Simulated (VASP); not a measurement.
# Ag in VASP: single point with LDA

Aim: the single point of Ag with LDA.

All numbers are computed with VASP 6.6.1; they aren't measurements. Logs are shortened: lines on timing, memory, paths and dates and some standing lists are left out, and cuts for length are marked.

### 1 The cell of the first run

The cell holds a slab with vacuum, 4 atoms: a = 2.950 Å, b = 2.950 Å, c = 28.863 Å, α = 90.00°, β = 90.00°, γ = 120.00°.

### 2 Single point, LDA

INCAR

```
ALGO = Normal
DIPOL = 0.5 0.5 0.658
EDIFF = 1E-6
ENCUT = 400
GGA = CA
GGA_COMPAT = False
IDIPOL = 3
ISIF = 2
ISMEAR = 1
LASPH = True
LCHARG = False
LDIPOL = True
LREAL = False
LWAVE = False
NBANDS = 30
NELM = 120
NELMDL = -8
PREC = Accurate
SIGMA = 0.1
```

KPOINTS

```
k-points
0
Gamma
  15 15 1
```

POSCAR

```
Ag
1.0
    2.9498908939      0.0000000286      0.0000000000
   -1.4749454717      2.5546804382      0.0000000000
    0.0000000000      0.0000000000     28.8625596670
Ag
4
Direct
    0.0000000000      0.0000000000      0.5423958055
    0.6666666667      0.3333333333      0.6203634213
    0.3333333333      0.6666666667      0.6971688834
    1.0000000000      0.0000000000      0.7736517137
```

Potentials or basis: VASP PAW LDA potentials, release 64 (Ag).

Launch:

```sh
> cat potpaw_LDA.64/Ag/POTCAR > POTCAR
> mpirun -np 1 vasp_std > vasp.out
```

OUTCAR:

```text
EDIFF = 1E-6
   ENCUT = 400
   GGA = CA
   ISIF = 2
   ISMEAR = 1
   LASPH = True
   LREAL = False
   NELM = 120
   NELMDL = -8
   PREC = Accurate

 ion  position               nearest neighbor table
   1  0.000  0.000  0.542-   2 2.82   2 2.82   2 2.82
   2  0.667  0.333  0.620-   3 2.80   3 2.80   3 2.80   1 2.82   1 2.82   1 2.82
   3  0.333  0.667  0.697-   4 2.79   4 2.79   4 2.79   2 2.80   2 2.80   2 2.80
   4  0.000  0.000  0.774-   3 2.79   3 2.79   3 2.79

  LATTYP: Found a hexagonal cell.
 ALAT       =     2.9498908939
 C/A-ratio  =     9.7842804040

  Lattice vectors:

 A1 = (   2.9498908939,   0.0000000286,   0.0000000000)
 A2 = (  -1.4749454717,   2.5546804382,   0.0000000000)
 A3 = (   0.0000000000,   0.0000000000,  28.8625596670)

Analysis of symmetry for initial positions (statically):
=====================================================================
 Subroutine PRICEL returns:
 Original cell was already a primitive cell.

 Routine SETGRP: Setting up the symmetry group for a
 hexagonal supercell.

 Subroutine GETGRP returns: Found  6 space group operations
 (whereof  6 operations were pure point group operations)
 out of a pool of 24 trial point group operations.

The static configuration has the point symmetry C_3v.

Analysis of symmetry for dynamics (positions and initial velocities):
=====================================================================
 Subroutine PRICEL returns:
 Original cell was already a primitive cell.

 Routine SETGRP: Setting up the symmetry group for a
 hexagonal supercell.

 Subroutine GETGRP returns: Found  6 space group operations
 (whereof  6 operations were pure point group operations)
 out of a pool of 24 trial point group operations.

The dynamic configuration has the point symmetry C_3v.

 Subroutine INISYM returns: Found  6 space group operations
 (whereof  6 operations are pure point group operations),
 and found     1 'primitive' translations

----------------------------------------------------------------------------------------

                                     Primitive cell

  volume of cell :     217.5091

  direct lattice vectors                    reciprocal lattice vectors
     2.949890894  0.000000029  0.000000000     0.338995587  0.195719198  0.000000000
    -1.474945472  2.554680438  0.000000000    -0.000000004  0.391438389  0.000000000
     0.000000000  0.000000000 28.862559667     0.000000000  0.000000000  0.034646962

  length of vectors
     2.949890894  2.949890894 28.862559667     0.391438389  0.391438389  0.034646962

  position of ions in fractional coordinates (direct lattice)
     0.000000000  0.000000000  0.542395806
     0.666666667  0.333333333  0.620363421
     0.333333333  0.666666667  0.697168883
     0.000000000  0.000000000  0.773651714

  ion indices of the primitive-cell ions
   primitive index   ion index
                 1           1
                 2           2
                 3           3
                 4           4

----------------------------------------------------------------------------------------

 KPOINTS: k-points

Automatic generation of k-mesh.
 Grid dimensions read from file:
 generate k-points for:   15   15    1

 Generating k-lattice:

  Cartesian coordinates                     Fractional coordinates (reciprocal lattice)
     0.022599706  0.013047947  0.000000000     0.066666667  0.000000000  0.000000000
    -0.000000000  0.026095893  0.000000000    -0.000000000  0.066666667  0.000000000
     0.000000000  0.000000000  0.034646962     0.000000000  0.000000000  1.000000000

  Length of vectors
     0.026095893  0.026095893  0.034646962

  Shift w.r.t. Gamma in fractional coordinates (k-lattice)
     0.000000000  0.000000000  0.000000000

 Subroutine IBZKPT returns following result:
 ===========================================

 Found     27 irreducible k-points:

 Following reciprocal coordinates:
            Coordinates               Weight
  0.000000  0.000000  0.000000      1.000000
  0.066667 -0.000000  0.000000      6.000000
  0.133333 -0.000000  0.000000      6.000000
  0.200000  0.000000  0.000000      6.000000
  0.266667 -0.000000  0.000000      6.000000
  0.333333 -0.000000  0.000000      6.000000
[... 16 lines left out ...]
  0.333333  0.200000  0.000000     12.000000
  0.400000  0.200000  0.000000      6.000000
 [... further k-points ...]
   k-points           NKPTS =     27   k-points in BZ     NKDIM =     27   number of bands    NBANDS=     30
   number of dos      NEDOS =    301   number of ions     NIONS =      4
   total plane-waves  NPLWV =  76800
   dimension x,y,z NGX =    20 NGY =   20 NGZ =  192
   dimension x,y,z NGXF=    40 NGYF=   40 NGZF=  384
   ions per type =               4
   NGX,Y,Z   is equivalent  to a cutoff of  11.27, 11.27, 11.06 a.u.
   NGXF,Y,Z  is equivalent  to a cutoff of  22.54, 22.54, 22.12 a.u.
 SYSTEM =  unknown system
   PREC   = accura    normal or accurate (medium, high low for compatibility)
   ISTART =      0    job   : 0-new  1-cont  2-samecut
   ICHARG =      2    charge: 1-file 2-atom 10-const
   ISPIN  =      1    spin polarized calculation?
   LNONCOLLINEAR =      F non collinear calculations
   LSORBIT =      F    spin-orbit coupling
   LASPH  =      T    aspherical Exc in radial PAW
   ENCUT  =  400.0 eV  29.40 Ry    5.42 a.u.   4.81  4.81 47.07*2*pi/ulx,y,z
   NELM   =    120;   NELMIN=  2; NELMDL= -8     # of ELM steps
   EDIFF  = 0.1E-05   stopping-criterion for ELM
   LREAL  =      F    real-space projection
   EDIFFG = 0.1E-04   stopping-criterion for IOM
   NSW    =      0    number of steps for IOM
   IBRION =     -1    ionic relax: 0-MD 1-quasi-New 2-CG
   NFREE  =      0    steps in history (QN), initial steepest desc. (CG)
   ISIF   =      2    stress and relaxation
   ISYM   =      2    0-nonsym 1-usesym 2-fastsym
   POTIM  = 0.5000    time-step for ionic-motion
   TEBEG  =    0.0;   TEEND  =   0.0 temperature during run
   PSTRESS=    0.0 pullay stress
   NELECT =      44.0000    total number of electrons
   NUPDOWN=      -1.0000    fix difference up-down
   EMIN   =  10.00;   EMAX   =-10.00  energy-range for DOS
   EFERMI =   0.00;   METHOD = LEGACY
   ISMEAR =     1;   SIGMA  =   0.10  broadening in eV -4-tet -1-fermi 0-gaus
   EFERMI_NEDOS =   21; number of points for ismear=-14 and -15
   IALGO  =     38    algorithm
   IMIX   =      4    mixing-type and parameters
     AMIX     =   0.40;   BMIX     =  1.00
     AMIX_MAG =   1.60;   BMIX_MAG =  1.00
  volume/ion in A,a.u.               =      54.38       366.96
  Fermi-wavevector in a.u.,A,eV,Ry     =   0.961022  1.816068 12.565837  0.923563
  Thomas-Fermi vector in A             =   2.090357
   LORBIT       =      0    0 simple, 1 ext, 2 COOP (PROOUT), +10 PAW based schemes
   GGA     = CA    functional components
   LHFCALC =     F    Hartree Fock is set to
   AEXX    =    0.0000 exact exchange contribution
   IVDW    =     0    specifies the selected vdW correction
   LEPSILON=     F    determine dielectric tensor
   LRPA    =     F    only Hartree local field effects (RPA)
 non-spin polarized calculation
 Methfessel and Paxton  Order N= 1 SIGMA  =   0.10
  energy-cutoff  :      400.00
  volume of cell :      217.51
 maximum number of plane-waves:      3981
 NGX is ok and might be reduce to    20

 dipolmoment           0.000000      0.000000      0.007733 electrons x Angstroem

 number of electron      43.9999998 magnetization

 dipolmoment           0.000000      0.000000     -0.000879 electrons x Angstroem

 Free energy of the ion-electron system (eV)
  ---------------------------------------------------
  ext. energy  EPLUGINS =         0.00000000
  ---------------------------------------------------
  free energy    TOTEN  =       -13.87219341 eV

  energy without entropy =      -13.87225846  energy(sigma->0) =      -13.87221509

 E-fermi :  -0.6932     XC(G=0):  -4.5641

 val. band max:       -0.7130305358   @ k =   0.2667   0.2667   0.0000
 cond. band min:      -0.6741399541   @ k =   0.3333   0.2000   0.0000
 fundamental gap:      0.0388905817
 Fermi energy:        -0.6931648653

 k-point     1 :       0.0000    0.0000    0.0000
  band No.  band energies     occupation
      1      -8.2811      2.00000
      2      -7.2466      2.00000
      3      -6.9426      2.00000
      4      -6.6943      2.00000
      5      -5.6618      2.00000
      6      -5.6618      2.00000
[... 22 lines left out ...]
     29       4.7675      0.00000
     30       5.8107      0.00000

 k-point     2 :       0.0667   -0.0000    0.0000
  band No.  band energies     occupation
      1      -8.1676      2.00000
      2      -7.1539      2.00000
      3      -6.8614      2.00000
      4      -6.6149      2.00000
      5      -5.7402      2.00000
      6      -5.6400      2.00000
[... 22 lines left out ...]
     29       4.8598      0.00000
     30       5.9127      0.00000

 k-point     3 :       0.1333   -0.0000    0.0000
  band No.  band energies     occupation
      1      -7.8460      2.00000
      2      -6.9173      2.00000
      3      -6.6475      2.00000
      4      -6.4194      2.00000
      5      -5.8967      2.00000
      6      -5.7261      2.00000
[... 22 lines left out ...]
     29       5.1377      0.00000
     30       6.2185      0.00000

 k-point     4 :       0.2000    0.0000    0.0000
  band No.  band energies     occupation
      1      -7.3960      2.00000
      2      -6.6953      2.00000
      3      -6.4702      2.00000
      4      -6.2362      2.00000
      5      -5.9905      2.00000
      6      -5.8227      2.00000
[... 22 lines left out ...]
     29       5.6047      0.00000
     30       6.7267      0.00000

 k-point     5 :       0.2667   -0.0000    0.0000
  band No.  band energies     occupation
      1      -7.0269      2.00000
      2      -6.6972      2.00000
      3      -6.5427      2.00000
      4      -6.2259      2.00000
      5      -6.0369      2.00000
      6      -5.9012      2.00000
[... 22 lines left out ...]
     29       6.2660      0.00000
     30       7.4039      0.00000
[... 526 lines left out ...]
     29       6.9797      0.00000
     30       7.2590      0.00000

 k-point    22 :       0.2667    0.2000    0.0000
  band No.  band energies     occupation
      1      -6.6874      2.00000
      2      -6.6389      2.00000
      3      -6.4620      2.00000
      4      -6.1859      2.00000
      5      -6.0199      2.00000
      6      -5.9716      2.00000
[... 22 lines left out ...]
     29       7.1224      0.00000
     30       7.5873      0.00000

 k-point    23 :       0.3333    0.2000    0.0000
  band No.  band energies     occupation
      1      -6.7773      2.00000
      2      -6.6470      2.00000
      3      -6.5275      2.00000
      4      -6.2174      2.00000
      5      -6.0978      2.00000
      6      -5.9859      2.00000
[... 22 lines left out ...]
     29       6.8474      0.00000
     30       7.3565      0.00000

 k-point    24 :       0.4000    0.2000    0.0000
  band No.  band energies     occupation
      1      -6.8124      2.00000
      2      -6.6463      2.00000
      3      -6.5518      2.00000
      4      -6.2111      2.00000
      5      -6.1634      2.00000
      6      -5.9941      2.00000
[... 22 lines left out ...]
     29       6.6100      0.00000
     30       7.0202      0.00000

 [... further k-points ...]

------------------------ aborting loop because EDIFF is reached ----------------------------------------

 vacuum level on the upper side and lower side of the slab       (xc-potential included)        -0.018         0.002

  FORCE on cell =-STRESS in cart. coord.  units (eV):
  Direction    XX          YY          ZZ          XY          YZ          ZX
  --------------------------------------------------------------------------------------
  -------------------------------------------------------------------------------------
  Total       -4.5829281     -4.5829281     -0.7141210     -0.0000000      0.0000000     -0.0000000
  in kB      -33.7579639    -33.7579639     -5.2602336     -0.0000000      0.0000000     -0.0000000
  external PRESSURE =     -24.2587205 kB  Pullay stress =       0.0000000 kB

 VOLUME and BASIS-vectors are now :
 -----------------------------------------------------------------------------
  energy-cutoff  :      400.00
  volume of cell :      217.51
      direct lattice vectors                 reciprocal lattice vectors
     2.949890894  0.000000029  0.000000000     0.338995587  0.195719198  0.000000000
    -1.474945472  2.554680438  0.000000000    -0.000000004  0.391438389  0.000000000
     0.000000000  0.000000000 28.862559667     0.000000000  0.000000000  0.034646962

 POSITION                                       TOTAL-FORCE (eV/Angst)
 -----------------------------------------------------------------------------------
      0.00000      0.00000     15.65493         0.000000      0.000000      0.204697
      1.47495      0.85156     17.90528        -0.000000      0.000000     -0.222388
     -0.00000      1.70312     20.12208         0.000000     -0.000000      0.061559
      0.00000      0.00000     22.32957         0.000000      0.000000     -0.043868
 -----------------------------------------------------------------------------------
    total drift:                               -0.000000     -0.000000      0.000068

  FREE ENERGIE OF THE ION-ELECTRON SYSTEM (eV)
  ---------------------------------------------------
  free  energy   TOTEN  =       -13.8721934090 eV

  energy  without entropy=      -13.8722584588  energy(sigma->0) =      -13.87221509

 vacuum level on the upper side and lower side of the slab         4.079         4.100
```

It took 3.3 min on 1 thread of Intel Xeon (Emerald Rapids), shared host; peak memory 0.26 GiB.

What came out:

```yaml
Free_energy: -13.8722 eV
Largest_force: 0.222 eV/Å
Band_gap_on_the_k_mesh: zero (bands 22 and 23 overlap by 5.98 eV)
```

Forces in eV/Å, atoms in the order of the input:
```
Ag   0.000  0.000  0.205
Ag   0.000  0.000 -0.222
Ag   0.000  0.000  0.062
Ag   0.000  0.000 -0.044
```

The gap in the log of VASP goes by the Fermi energy; the results here count the filled bands.